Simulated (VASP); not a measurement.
Wanted: the native input for a VASP 6.6.1 run.

- Task: single point
- Functional: PBE
- Dispersion: D3(BJ)
- Potentials or basis: VASP PAW PBE potentials, release 64 (Pd, S, Te)
- Cutoff: 400 eV
- k mesh: 12 × 12 × 1
- Occupations: gaussian, width 0.02 eV
- Spin: no spin polarisation
- Dipole correction: yes
- Further INCAR settings: ALGO = Normal; EDIFF = 1e-06; NBANDS = 18; NELMDL = -8

The structure of TePdS lies in POSCAR:

```
TePdS
1.0
    3.7481883947      0.0000000000      0.0000000000
   -1.8740941973      3.2460263679      0.0000000000
    0.0000000000      0.0000000000     32.0000000000
Pd S Te
1 1 1
Direct
    0.0000000000      0.0000000000      0.5029887825
    0.3333333333      0.6666666667      0.5400990070
    0.6666666667      0.3333333333      0.4569122105
```

These files were run (other wordings do the same):

INCAR

```
PREC     = Accurate       # precision mode
ENCUT    = 400            # plane-wave cutoff, eV
EDIFF    = 1E-6           # SCF threshold, eV
ISMEAR   = 0              # smearing method
SIGMA    = 0.02           # smearing width, eV
LREAL    = False          # projectors in reciprocal space
LASPH    = True           # aspherical terms in the spheres
NELM     = 120            # most SCF steps
ALGO     = Normal         # electronic algorithm
ISIF     = 2              # what is computed and relaxed
LWAVE    = False          # write WAVECAR
LCHARG   = False          # write CHGCAR
LDIPOL   = True         
IDIPOL   = 3            
DIPOL    = 0.5 0.5 0.500
GGA      = PE             # functional
IVDW     = 12             # dispersion correction
NBANDS   = 18             # bands
GGA_COMPAT= False        
NELMDL   = -8
```

KPOINTS

```
Automatic mesh
0
Gamma
  12 12 1
```

Potentials or basis: VASP PAW PBE potentials, release 64 (Pd, S, Te).

Launch:

```console
$ cat potpaw_PBE.64/Pd/POTCAR potpaw_PBE.64/S/POTCAR potpaw_PBE.64/Te/POTCAR > POTCAR
$ mpirun -np 1 vasp_std > vasp.out
```

It gave:

```
Largest force              : 0.016 eV/Å
Band gap on the k mesh     : 0.32 eV (least direct gap 0.99 eV)
Dispersion energy per atom : -0.297 eV
```

Caveat: spin-orbit coupling is left out, which moves the levels of the heavy elements.

It took 2 min on 1 thread of Intel Xeon 8481C (shared host), peak memory 0.38 GiB.
